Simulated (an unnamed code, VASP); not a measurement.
# Ga2AsP: VASP beside the unnamed code

The input POSCAR:

```
Ga2AsP
1.0
    3.8923679119      0.0000000000      0.0000000000
    0.0000000000      3.8923679119      0.0000000000
    0.0000000000      0.0000000000     10.9917405946
P Ga As
2 4 2
Direct
    0.5000000000      0.0000000000      0.1207086257
    0.0000000000      0.5000000000      0.8792913743
    0.5000000000      0.5000000000      0.0000000000
    0.0000000000      0.0000000000      0.7587346624
    0.5000000000      0.5000000000      0.5000000000
    0.0000000000      0.0000000000      0.2412653376
    0.5000000000      0.0000000000      0.6292649910
    0.0000000000      0.5000000000      0.3707350090
```

File INCAR.step1:

```
ALGO = Normal ; EDIFF = 1E-4
ENCUT = 520 ; GGA = PE
ISMEAR = 0 ; LASPH = T
LCHARG = F ; LREAL = F
LWAVE = T ; NBANDS = 46
NELM = 80 ; PREC = Accurate
SIGMA = 0.01
```

Contents of INCAR.step2:

```
ALGO = Normal ; EDIFF = 1E-7
ENCUT = 520 ; ISIF = 2
ISMEAR = 0 ; ISTART = 1
LASPH = T ; LCHARG = F
LMIXTAU = T ; LREAL = F
LWAVE = F ; METAGGA = R2SCAN
NBANDS = 46 ; NELM = 80
PREC = Accurate ; SIGMA = 0.01
```

File KPOINTS:

```
k-points
0
Gamma
  6 6 2
```

Input for the unnamed code:

```yaml
crystal:
  lattice:
    - [3.8923679119, 0.0, 0.0]
    - [0.0, 3.8923679119, 0.0]
    - [0.0, 0.0, 10.9917405946]
  atoms:
    - { symbol: P, position: [0.5, 0.0, 0.1207086257] }
    - { symbol: Ga, position: [0.5, 0.5, 0.0] }
    - { symbol: P, position: [0.0, 0.5, 0.8792913743] }
    - { symbol: Ga, position: [0.0, 0.0, 0.7587346624] }
    - { symbol: As, position: [0.5, 0.0, 0.629264991] }
    - { symbol: Ga, position: [0.5, 0.5, 0.5] }
    - { symbol: As, position: [0.0, 0.5, 0.370735009] }
    - { symbol: Ga, position: [0.0, 0.0, 0.2412653376] }
kpoints:
  mp_grid: { grid: [6, 6, 2] }
hamiltonian:
  xc: r2scan
scf:
  occupations: { method: fixed }
  n_extra_bands: 6
output:
  forces: true
  stress: true
  eigenvalues: true
```

Alike in both runs: task single point; functional r2SCAN; k mesh 6 × 6 × 2; no spin polarisation.

```csv
,VASP,unnamed code
version,VASP 6.6.1,unnamed code
potentials or method,"VASP PAW PBE potentials, release 64 (P, Ga_d, As)","plane waves, PAW"
plane-wave cutoff (eV),520,500
occupations,"gaussian, width 0.01 eV",fixed
valence electrons in the cell,72,92
```

```tsv
	VASP	unnamed code	unnamed code less VASP
gap on the k mesh at the Fermi level (eV)	1.61	1.61	-0.002
pressure (GPa)	2.7	2.6	-0.06
rms of the force components (eV/Å)	0.007	0.004	-0.0032
```

VASP's potentials were made for PBE, not for r2SCAN. VASP's potentials hold 72 valence electrons a cell and the unnamed code's 92, so a difference there can come from the potentials and not from the codes.

Cost of the runs:

|  | VASP | unnamed code |
| --- | --- | --- |
| wall time | not given | 17 s |
| run on | 1 core | 2 threads |
| processor | Intel Xeon 6975P-C (Granite Rapids) | Arm Neoverse V1 |
| launch command | `mpirun -np 1 vasp_std > vasp.out` | `dft run input.yaml --threads 2 --pin off --max-ram 3686MiB --backend cpu --events-out ev --progress --plain --runs-dir out` |

Each time is that of a single run on a host shared with other jobs, which can slow it. A run may also have computed things that aren't shown. The unnamed code was a development build. These times show the scale of the cost.
